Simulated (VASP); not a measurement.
Write the native input for VASP 6.6.1 that does the following.

| Quantity | Value |
| --- | --- |
| Task | relaxation of cell and atoms |
| Functional | PBE |
| Potentials or basis | VASP PAW PBE potentials, release 64 (Li_sv, Sc_sv, Al, N) |
| Cutoff | 600 eV |
| k mesh | 10 × 10 × 10 |
| Occupations | gaussian, width 0.1 eV |
| Spin | no spin polarisation |
| Dipole correction | no |
| Further INCAR settings | ALGO = Normal; EDIFF = 1e-06; IBRION = 2; EDIFFG = -0.01; NSW = 100; ISIF = 3 |

The structure of LiSc2AlN2 lies in POSCAR:

```
LiSc2AlN2
1.0
   -2.2139133925      2.2139133925      4.0862534546
    2.2139133925     -2.2139133925      4.0862534546
    2.2139133925      2.2139133925     -4.0862534546
Li Sc Al N
1 2 1 2
Direct
    0.0000000000      0.0000000000      0.0000000000
    0.7500000000      0.2500000000      0.5000000000
    0.2500000000      0.7500000000      0.5000000000
    0.5000000000      0.5000000000      0.0000000000
    0.2598887069      0.2598887069      0.0000000000
    0.7401112931      0.7401112931      0.0000000000
```

The cell was generated, and may not be a known phase.

One way to write it, as run:

INCAR

```
SYSTEM = LiSc2AlN2
  PREC = Accurate
  ENCUT = 600
  EDIFF = 1E-6
  ISMEAR = 0
  SIGMA = 0.1
  LREAL = .FALSE.
  LASPH = .TRUE.
  NELM = 80
  ALGO = Normal
  ISIF = 3
  LWAVE = .FALSE.
  LCHARG = .FALSE.
  GGA = PE
  IBRION = 2
  NSW = 100
  EDIFFG = -0.01
```

KPOINTS

```
Automatic mesh
0
G
  10 10 10
  0 0 0
```

Potentials or basis: VASP PAW PBE potentials, release 64 (Li_sv, Sc_sv, Al, N).

Command:

```bash
$ cat potpaw_PBE.64/Li_sv/POTCAR potpaw_PBE.64/Sc_sv/POTCAR potpaw_PBE.64/Al/POTCAR potpaw_PBE.64/N/POTCAR > POTCAR
$ mpirun -np 1 vasp_std > vasp.out
```

Results of the run:

| Item | Value |
| --- | --- |
| Relaxed volume | 13.40 Å³/atom |
| Relaxed cell | a = 5.151 Å, b = 5.151 Å, c = 5.151 Å, α = 129.00°, β = 129.00°, γ = 75.01° |
| Space group after relaxing (to 0.1 Å) | I4/mmm (No. 139) |
| Energy gained by relaxing | 0.1 meV/atom |
| Ionic steps | 3 |
| Pressure after relaxing | 0.0 GPa |
| Largest force after relaxing | 0.005 eV/Å |
| Band gap on the k mesh | zero (bands 19 and 20 overlap by 1.29 eV) |

Caveat: the cutoff is under 1.25 times the usual one of these potentials, so pressure, stress and relaxed cells hold a basis-set (Pulay) error.

It took 20 min on 1 thread of Intel Xeon 8259CL (shared host), peak memory 0.44 GiB.
